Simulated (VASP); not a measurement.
# Mg4S (C2/m) in VASP: further runs

Runs on Mg4S. Level: PBE. Tasks: single point.

All numbers are computed with VASP 6.6.1; they aren't measurements. Logs are shortened: lines on timing, memory, paths and dates and some standing lists are left out, and cuts for length are marked.

## (1) The cell of the first run

The structure is monoclinic, space group C2/m (No. 12). The conventional cell has a = 6.006 Å, b = 3.560 Å, c = 10.766 Å, α = 90.00°, β = 100.52°, γ = 90.00°. Mg (site symmetry m) has 3 S at 2.55 to 2.56 Å and 12 Mg at 3.20 to 3.73 Å within 3.8 Å. Mg (site symmetry m) has 12 Mg at 3.19 to 3.56 Å within 4.2 Å. Within 3.6 Å of S (site symmetry 2/m) lie 6 Mg at 2.55 to 2.56 Å and 6 S at 3.49 to 3.56 Å.

The cell was generated, and may not be a known phase.

## (2) Single point, PBE

INCAR reads:

```
SYSTEM = Mg4S
  PREC = Accurate
  ENCUT = 600
  EDIFF = 1E-6
  ISMEAR = 0
  SIGMA = 0.2
  LREAL = .False.
  LASPH = .True.
  NELM = 120
  ALGO = Normal
  ISIF = 2
  LWAVE = .False.
  LCHARG = .False.
  GGA = PE
  NBANDS = 15
  GGA_COMPAT = .False.
```

KPOINTS reads:

```
regular mesh
0
Gamma
  6 6 2
  0 0 0
```

POSCAR reads:

```
Mg4S
1.0
    2.9975408841     -1.7800811046     -0.1796908020
    2.9975408841      1.7800811046     -0.1796908020
   -1.3287963621      0.0000000000     10.6841230081
Mg S
4 1
Direct
    0.6162203351      0.6162203351      0.8530094333
    0.2057458950      0.2057458950      0.6166242933
    0.7942541050      0.7942541050      0.3833757067
    0.3837796649      0.3837796649      0.1469905667
    0.0000000000      0.0000000000      0.0000000000
```

Potentials or basis: VASP PAW PBE potentials, release 64 (Mg, S).

The run is started by

```
> cat potpaw_PBE.64/Mg/POTCAR potpaw_PBE.64/S/POTCAR > POTCAR
> mpirun -np 1 vasp_std > vasp.out
```

OUTCAR:

```text
SYSTEM = Mg4S
   PREC = Accurate
   ENCUT = 600
   EDIFF = 1E-6
   ISMEAR = 0
   LREAL = .False.
   LASPH = .True.
   NELM = 120
   ISIF = 2
   GGA = PE

 ion  position               nearest neighbor table
   1  0.616  0.616  0.853-   5 2.55   5 2.56   5 2.56   2 3.20   2 3.23   2 3.23
   2  0.206  0.206  0.617-   3 3.19   3 3.20   3 3.20   1 3.20   1 3.23   1 3.23
   3  0.794  0.794  0.383-   2 3.19   2 3.20   2 3.20   4 3.20   4 3.23   4 3.23
   4  0.384  0.384  0.147-   5 2.55   5 2.56   5 2.56   3 3.20   3 3.23   3 3.23
   5  0.000  0.000  0.000-   1 2.55   4 2.55   1 2.56   1 2.56   4 2.56   4 2.56

  LATTYP: Found a base centered monoclinic cell.
 ALAT       =     6.0058438662
 B/A-ratio  =     0.5927830108
 C/A-ratio  =     1.7926602991
 COS(beta)  =    -0.1825802360

  Lattice vectors:

 A1 = (   2.9975408841,  -1.7800811046,  -0.1796908020)
 A2 = (   2.9975408841,   1.7800811046,  -0.1796908020)
 A3 = (  -1.3287963621,   0.0000000000,  10.6841230081)

Analysis of symmetry for initial positions (statically):
=====================================================================
 Subroutine PRICEL returns:
 Original cell was already a primitive cell.

 Routine SETGRP: Setting up the symmetry group for a
 base centered monoclinic supercell.

 Subroutine GETGRP returns: Found  4 space group operations
 (whereof  4 operations were pure point group operations)
 out of a pool of  4 trial point group operations.

The static configuration has the point symmetry C_2h.

Analysis of symmetry for dynamics (positions and initial velocities):
=====================================================================
 Subroutine PRICEL returns:
 Original cell was already a primitive cell.

 Routine SETGRP: Setting up the symmetry group for a
 base centered monoclinic supercell.

 Subroutine GETGRP returns: Found  4 space group operations
 (whereof  4 operations were pure point group operations)
 out of a pool of  4 trial point group operations.

The dynamic configuration has the point symmetry C_2h.

 Subroutine INISYM returns: Found  4 space group operations
 (whereof  4 operations are pure point group operations),
 and found     1 'primitive' translations

----------------------------------------------------------------------------------------

                                     Primitive cell

  volume of cell :     113.1680

  direct lattice vectors                    reciprocal lattice vectors
     2.997540884 -1.780081105 -0.179690802     0.168056351 -0.280886078  0.020901357
     2.997540884  1.780081105 -0.179690802     0.168056351  0.280886078  0.020901357
    -1.328796362  0.000000000 10.684123008     0.005652908  0.000000000  0.094299884

  length of vectors
     3.490877952  3.490877952 10.766437861     0.327989013  0.327989013  0.094469167

  position of ions in fractional coordinates (direct lattice)
     0.616220335  0.616220335  0.853009433
     0.205745895  0.205745895  0.616624293
     0.794254105  0.794254105  0.383375707
     0.383779665  0.383779665  0.146990567
     0.000000000  0.000000000  0.000000000

  ion indices of the primitive-cell ions
   primitive index   ion index
                 1           1
                 2           2
                 3           3
                 4           4
                 5           5

----------------------------------------------------------------------------------------

 KPOINTS: regular mesh

Automatic generation of k-mesh.
 Grid dimensions read from file:
 generate k-points for:    6    6    2

 Generating k-lattice:

  Cartesian coordinates                     Fractional coordinates (reciprocal lattice)
     0.028009392 -0.046814346  0.003483559     0.166666667  0.000000000 -0.000000000
     0.028009392  0.046814346  0.003483559     0.000000000  0.166666667 -0.000000000
     0.002826454  0.000000000  0.047149942     0.000000000  0.000000000  0.500000000

  Length of vectors
     0.054664835  0.054664835  0.047234584

  Shift w.r.t. Gamma in fractional coordinates (k-lattice)
     0.000000000  0.000000000  0.000000000

 Subroutine IBZKPT returns following result:
 ===========================================

 Found     26 irreducible k-points:

 Following reciprocal coordinates:
            Coordinates               Weight
  0.000000  0.000000  0.000000      1.000000
  0.166667  0.000000  0.000000      4.000000
  0.333333  0.000000 -0.000000      4.000000
  0.500000  0.000000  0.000000      2.000000
  0.166667  0.166667  0.000000      2.000000
  0.333333  0.166667 -0.000000      4.000000
[... 16 lines left out ...]
  0.333333  0.333333  0.500000      2.000000
  0.500000  0.333333  0.500000      4.000000
 [... further k-points ...]
   k-points           NKPTS =     26   k-points in BZ     NKDIM =     26   number of bands    NBANDS=     15
   number of dos      NEDOS =    301   number of ions     NIONS =      5
   total plane-waves  NPLWV =  70560
   dimension x,y,z NGX =    28 NGY =   28 NGZ =   90
   dimension x,y,z NGXF=    56 NGYF=   56 NGZF=  180
   ions per type =               4   1
   NGX,Y,Z   is equivalent  to a cutoff of  13.33, 13.33, 13.90 a.u.
   NGXF,Y,Z  is equivalent  to a cutoff of  26.67, 26.67, 27.79 a.u.
 SYSTEM =  Mg4S
   PREC   = accura    normal or accurate (medium, high low for compatibility)
   ISTART =      0    job   : 0-new  1-cont  2-samecut
   ICHARG =      2    charge: 1-file 2-atom 10-const
   ISPIN  =      1    spin polarized calculation?
   LNONCOLLINEAR =      F non collinear calculations
   LSORBIT =      F    spin-orbit coupling
   LASPH  =      T    aspherical Exc in radial PAW
   ENCUT  =  600.0 eV  44.10 Ry    6.64 a.u.   6.97  6.97 21.50*2*pi/ulx,y,z
   NELM   =    120;   NELMIN=  2; NELMDL= -5     # of ELM steps
   EDIFF  = 0.1E-05   stopping-criterion for ELM
   LREAL  =      F    real-space projection
   EDIFFG = 0.1E-04   stopping-criterion for IOM
   NSW    =      0    number of steps for IOM
   IBRION =     -1    ionic relax: 0-MD 1-quasi-New 2-CG
   NFREE  =      0    steps in history (QN), initial steepest desc. (CG)
   ISIF   =      2    stress and relaxation
   ISYM   =      2    0-nonsym 1-usesym 2-fastsym
   POTIM  = 0.5000    time-step for ionic-motion
   TEBEG  =    0.0;   TEEND  =   0.0 temperature during run
   PSTRESS=    0.0 pullay stress
   NELECT =      14.0000    total number of electrons
   NUPDOWN=      -1.0000    fix difference up-down
   EMIN   =  10.00;   EMAX   =-10.00  energy-range for DOS
   EFERMI =   0.00;   METHOD = LEGACY
   ISMEAR =     0;   SIGMA  =   0.20  broadening in eV -4-tet -1-fermi 0-gaus
   EFERMI_NEDOS =   21; number of points for ismear=-14 and -15
   IALGO  =     38    algorithm
   IMIX   =      4    mixing-type and parameters
     AMIX     =   0.40;   BMIX     =  1.00
     AMIX_MAG =   1.60;   BMIX_MAG =  1.00
  volume/ion in A,a.u.               =      22.63       152.74
  Fermi-wavevector in a.u.,A,eV,Ry     =   0.815723  1.541494  9.053380  0.665405
  Thomas-Fermi vector in A             =   1.925863
   LORBIT       =      0    0 simple, 1 ext, 2 COOP (PROOUT), +10 PAW based schemes
   GGA     = PE    functional components
   LHFCALC =     F    Hartree Fock is set to
   AEXX    =    0.0000 exact exchange contribution
   IVDW    =     0    specifies the selected vdW correction
   LEPSILON=     F    determine dielectric tensor
   LRPA    =     F    only Hartree local field effects (RPA)
 non-spin polarized calculation
 Gauss-broadening in eV      SIGMA  =   0.20
  energy-cutoff  :      600.00
  volume of cell :      113.17
 maximum number of plane-waves:      3804
   NGX = 13   NGY = 13   NGZ = 43

 number of electron      14.0000000 magnetization

 Free energy of the ion-electron system (eV)
  ---------------------------------------------------
  ext. energy  EPLUGINS =         0.00000000
  ---------------------------------------------------
  free energy    TOTEN  =       -12.21789014 eV

  energy without entropy =      -12.18273254  energy(sigma->0) =      -12.20031134

 E-fermi :   3.0417     XC(G=0):  -8.5932

 val. band max:        3.0189726785   @ k =   0.5000   0.0000   0.0000
 cond. band min:       3.0644965914   @ k =   0.5000   0.3333   0.5000
 fundamental gap:      0.0455239128
 Fermi energy:         3.0416649858

 k-point     1 :       0.0000    0.0000    0.0000
  band No.  band energies     occupation
      1     -11.2339      2.00000
      2      -3.4009      2.00000
      3      -2.6778      2.00000
      4      -0.1735      2.00000
      5       0.5537      2.00000
      6       1.1435      2.00000
      7       1.3152      2.00000
      8       5.4877      0.00000
      9       6.1679      0.00000
     10       7.6731      0.00000
     11       9.3009      0.00000
     12       9.6843      0.00000
     13      11.0242      0.00000
     14      11.3856      0.00000
     15      11.6729      0.00000

 k-point     2 :       0.1667    0.0000    0.0000
  band No.  band energies     occupation
      1     -10.9998      2.00000
      2      -3.0495      2.00000
      3      -2.2389      2.00000
      4      -0.3611      2.00000
      5       0.1405      2.00000
      6       0.9812      2.00000
      7       1.1751      2.00000
      8       5.4883      0.00000
      9       6.8488      0.00000
     10       7.8638      0.00000
     11       8.2084      0.00000
     12       8.5606      0.00000
     13       9.1346      0.00000
     14       9.8467      0.00000
     15       9.9498      0.00000
[... 365 lines left out ...]
      3      -2.0919      2.00000
      4      -0.6173      2.00000
      5       0.2635      2.00000
      6       0.7415      2.00000
      7       2.6814      1.98915
      8       4.3894      0.00000
      9       5.1957      0.00000
     10       5.8027      0.00000
     11       6.2862      0.00000
     12       7.4025      0.00000
     13       8.1322      0.00000
     14       8.3179      0.00000
     15       9.4602      0.00000

 k-point    24 :       0.5000    0.3333    0.5000
  band No.  band energies     occupation
      1     -10.0607      2.00000
      2      -2.7862      2.00000
      3      -1.4062      2.00000
      4      -0.8534      2.00000
      5       0.5753      2.00000
      6       1.8562      2.00000
      7       3.0645      0.87174
      8       3.3359      0.03746
      9       4.4897      0.00000
     10       5.1693      0.00000
     11       5.7845      0.00000
     12       6.5020      0.00000
     13       6.6825      0.00000
     14       7.4696      0.00000
     15       7.9536      0.00000

 [... further k-points ...]

------------------------ aborting loop because EDIFF is reached ----------------------------------------

  FORCE on cell =-STRESS in cart. coord.  units (eV):
  Direction    XX          YY          ZZ          XY          YZ          ZX
  --------------------------------------------------------------------------------------
  -------------------------------------------------------------------------------------
  Total        0.1821851     -0.1421950     -0.2060664      0.0000000      0.0000000      0.0103685
  in kB        2.5792872     -2.0131273     -2.9173866      0.0000000      0.0000000      0.1467921
  external PRESSURE =      -0.7837422 kB  Pullay stress =       0.0000000 kB

 VOLUME and BASIS-vectors are now :
 -----------------------------------------------------------------------------
  energy-cutoff  :      600.00
  volume of cell :      113.17
      direct lattice vectors                 reciprocal lattice vectors
     2.997540884 -1.780081105 -0.179690802     0.168056351 -0.280886078  0.020901357
     2.997540884  1.780081105 -0.179690802     0.168056351  0.280886078  0.020901357
    -1.328796362  0.000000000 10.684123008     0.005652908  0.000000000  0.094299884

 POSITION                                       TOTAL-FORCE (eV/Angst)
 -----------------------------------------------------------------------------------
      2.56082      0.00000      8.89220        -0.001398      0.000000     -0.014868
      0.41410      0.00000      6.51415        -0.001101      0.000000     -0.009601
      4.25219      0.00000      3.81059         0.001101      0.000000      0.009601
      2.10547      0.00000      1.43254         0.001398      0.000000      0.014868
      0.00000      0.00000      0.00000        -0.000000      0.000000     -0.000000
 -----------------------------------------------------------------------------------
    total drift:                                0.000000      0.000000     -0.000000

  FREE ENERGIE OF THE ION-ELECTRON SYSTEM (eV)
  ---------------------------------------------------
  free  energy   TOTEN  =       -12.2178901358 eV

  energy  without entropy=      -12.1827325413  energy(sigma->0) =      -12.20031134
```

It took 27 s on 1 thread of AMD EPYC 9R45 (Zen 5), shared host; peak memory 0.22 GiB.

What came out:

```
Free energy            : -12.2179 eV
Pressure               : -0.1 GPa
Largest force          : 0.015 eV/Å
Band gap on the k mesh : zero (bands 7 and 8 overlap by 0.50 eV)
```

Forces on the atoms (eV/Å):
```
Mg  -0.001  0.000 -0.015
Mg  -0.001  0.000 -0.010
Mg   0.001  0.000  0.010
Mg   0.001  0.000  0.015
S    0.000  0.000  0.000
```

Stress tensor (GPa, compression positive):
```
 0.26  0.00  0.01
 0.00 -0.20  0.00
 0.01  0.00 -0.29
```

Caveat: semilocal functionals underestimate gaps, and a narrow one can read as zero.

## (3) Single point, PBE

INCAR reads:

```
SYSTEM = Mg4S
PREC = Accurate ; ENCUT = 600
EDIFF = 1E-6 ; ISMEAR = 0
SIGMA = 0.1 ; LREAL = .FALSE.
LASPH = .TRUE. ; NELM = 120
ALGO = Normal ; ISIF = 2
LWAVE = .FALSE. ; LCHARG = .FALSE.
GGA = PE ; NBANDS = 15
GGA_COMPAT = .FALSE.
```

KPOINTS reads:

```
regular mesh
0
G
  6 6 2
  0 0 0
```

Edit POSCAR of step 2 so:

```diff
@@ -2,5 +2,5 @@
 1.0
-    2.9975408841     -1.7800811046     -0.1796908020
-    2.9975408841      1.7800811046     -0.1796908020
-   -1.3287963621      0.0000000000     10.6841230081
+    3.0029219331     -1.7800811046      0.0000000000
+    3.0029219331      1.7800811046      0.0000000000
+   -1.9657387656      0.0000000000     10.5854643417
 Mg S
```

Potentials or basis: VASP PAW PBE potentials, release 64 (Mg, S).

The run is started by

```
> cat potpaw_PBE.64/Mg/POTCAR potpaw_PBE.64/S/POTCAR > POTCAR
> mpirun -np 1 vasp_std > vasp.out
```

OUTCAR:

```text
SYSTEM = Mg4S
   PREC = Accurate
   ENCUT = 600
   EDIFF = 1E-6
   ISMEAR = 0
   LREAL = .FALSE.
   LASPH = .TRUE.
   NELM = 120
   ISIF = 2
   GGA = PE

 ion  position               nearest neighbor table
   1  0.616  0.616  0.853-   5 2.55   5 2.56   5 2.56   2 3.20   2 3.23   2 3.23
   2  0.206  0.206  0.617-   3 3.19   3 3.20   3 3.20   1 3.20   1 3.23   1 3.23
   3  0.794  0.794  0.383-   2 3.19   2 3.20   2 3.20   4 3.20   4 3.23   4 3.23
   4  0.384  0.384  0.147-   5 2.55   5 2.56   5 2.56   3 3.20   3 3.23   3 3.23
   5  0.000  0.000  0.000-   1 2.55   4 2.55   1 2.56   1 2.56   4 2.56   4 2.56

  LATTYP: Found a base centered monoclinic cell.
 ALAT       =     6.0058438662
 B/A-ratio  =     0.5927830108
 C/A-ratio  =     1.7926602991
 COS(beta)  =    -0.1825802360

  Lattice vectors:

 A1 = (   3.0029219331,  -1.7800811046,   0.0000000000)
 A2 = (   3.0029219331,   1.7800811046,   0.0000000000)
 A3 = (  -1.9657387656,   0.0000000000,  10.5854643417)

Analysis of symmetry for initial positions (statically):
=====================================================================
 Subroutine PRICEL returns:
 Original cell was already a primitive cell.

 Routine SETGRP: Setting up the symmetry group for a
[... 599 lines left out ...]
      3      -1.4118      2.00000
      4      -0.8601      2.00000
      5       0.5808      2.00000
      6       1.8560      2.00000
      7       3.0670      0.62150
      8       3.3385      0.00001
      9       4.4890      0.00000
     10       5.1730      0.00000
     11       5.7852      0.00000
     12       6.5028      0.00000
     13       6.6810      0.00000
     14       7.4694      0.00000
     15       7.9491      0.00000

 [... further k-points ...]

------------------------ aborting loop because EDIFF is reached ----------------------------------------

  FORCE on cell =-STRESS in cart. coord.  units (eV):
  Direction    XX          YY          ZZ          XY          YZ          ZX
  --------------------------------------------------------------------------------------
  -------------------------------------------------------------------------------------
  Total        0.1654824     -0.0879055     -0.2513064      0.0000000      0.0000000     -0.0031200
  in kB        2.3428179     -1.2445225     -3.5578725      0.0000000      0.0000000     -0.0441717
  external PRESSURE =      -0.8198590 kB  Pullay stress =       0.0000000 kB

 VOLUME and BASIS-vectors are now :
 -----------------------------------------------------------------------------
  energy-cutoff  :      600.00
  volume of cell :      113.17
      direct lattice vectors                 reciprocal lattice vectors
     3.002921933 -1.780081105  0.000000000     0.166504495 -0.280886078  0.030920168
     3.002921933  1.780081105  0.000000000     0.166504495  0.280886078  0.030920168
    -1.965738766  0.000000000 10.585464342     0.000000000  0.000000000  0.094469167

 POSITION                                       TOTAL-FORCE (eV/Angst)
 -----------------------------------------------------------------------------------
      2.02413      0.00000      9.02950        -0.000102      0.000000     -0.017369
      0.02356      0.00000      6.52725        -0.000048      0.000000     -0.019497
      4.01655      0.00000      4.05821         0.000048      0.000000      0.019497
      2.01598      0.00000      1.55596         0.000102      0.000000      0.017369
      0.00000      0.00000      0.00000         0.000000      0.000000      0.000000
 -----------------------------------------------------------------------------------
    total drift:                                0.000000      0.000000     -0.000000

  FREE ENERGIE OF THE ION-ELECTRON SYSTEM (eV)
  ---------------------------------------------------
  free  energy   TOTEN  =       -12.2046509973 eV

  energy  without entropy=      -12.1952610944  energy(sigma->0) =      -12.19995605
```

It took 28 s on 1 thread of AMD EPYC 9R45 (Zen 5), shared host; peak memory 0.23 GiB.

Results:

| Item | Value |
| --- | --- |
| Free energy | -12.2047 eV |
| Pressure | -0.1 GPa |
| Largest force | 0.019 eV/Å |
| Band gap on the k mesh | zero (bands 7 and 8 overlap by 0.50 eV) |

Forces in eV/Å, atoms in the order of the input:
```
Mg   0.000  0.000 -0.017
Mg   0.000  0.000 -0.019
Mg   0.000  0.000  0.019
Mg   0.000  0.000  0.017
S    0.000  0.000  0.000
```

Stress tensor (GPa, compression positive):
```
 0.23  0.00  0.00
 0.00 -0.12  0.00
 0.00  0.00 -0.36
```

Caveat: semilocal functionals underestimate gaps, and a narrow one can read as zero.

The gap in the log of VASP goes by the Fermi energy; the results here count the filled bands.